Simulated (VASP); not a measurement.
Runs of VASP 6.6.1 on HfN. The structure is that of space group Fm-3m (No. 225), or close to it. The cells are those of the table. 

```csv
task,cell,k mesh,gap on the mesh (eV),pressure (GPa),relaxed volume (Å³/atom)
single point,"a = 3.184 Å, angles 60.0°, 2 atoms",8 × 8 × 8,none,-2.3,-
single point,"a = 3.099 Å, angles 60.0°, 2 atoms",8 × 8 × 8,none,(a),-
relaxation of cell and atoms,"relaxed from a = 3.099 Å, angles 60.0°, 2 atoms",8 × 8 × 8,none,-0.1,11.33
relaxation of cell and atoms,"relaxed from a = 3.184 Å, angles 60.0°, 2 atoms",16 × 16 × 16,none,0.0,11.31
single point,"a = 3.183 Å, angles 60.0°, 2 atoms",16 × 16 × 16,none,-2.3,-
```

Alike in all rows: level PBEsol; potentials or basis VASP PAW PBE potentials, release 64 (Hf_pv, N); no spin polarisation; cutoff (eV) 600; smearing gaussian 0.1 eV.

Question: Estimate the missing entries.

Answer: (a) 25.1.

Caveats: the PAW data sets were made with another functional, which shifts forces and pressure a little; spin-orbit coupling is left out, which moves the levels of the heavy elements; an odd number of electrons without spin polarisation forces a metal; a magnetic or distorted state may lie lower; the cell stands under pressure (at least some runs).

A k mesh can miss the band edges, and the runs leave out spin-orbit coupling on Hf.

A gap of «none» marks levels without a gap at the run's occupations.

Wall times with 2 atoms in the input: PBEsol single point (3 runs), 8.9 to 29 s each; PBEsol cell relaxation (2 runs), 22 to 54 s each. They ran on one MPI rank of Intel Xeon 6975P-C (Granite Rapids). Launch command: `mpirun -np 1 vasp_std > vasp.out`. This isn't a like-for-like benchmark. The hosts were shared with other jobs.
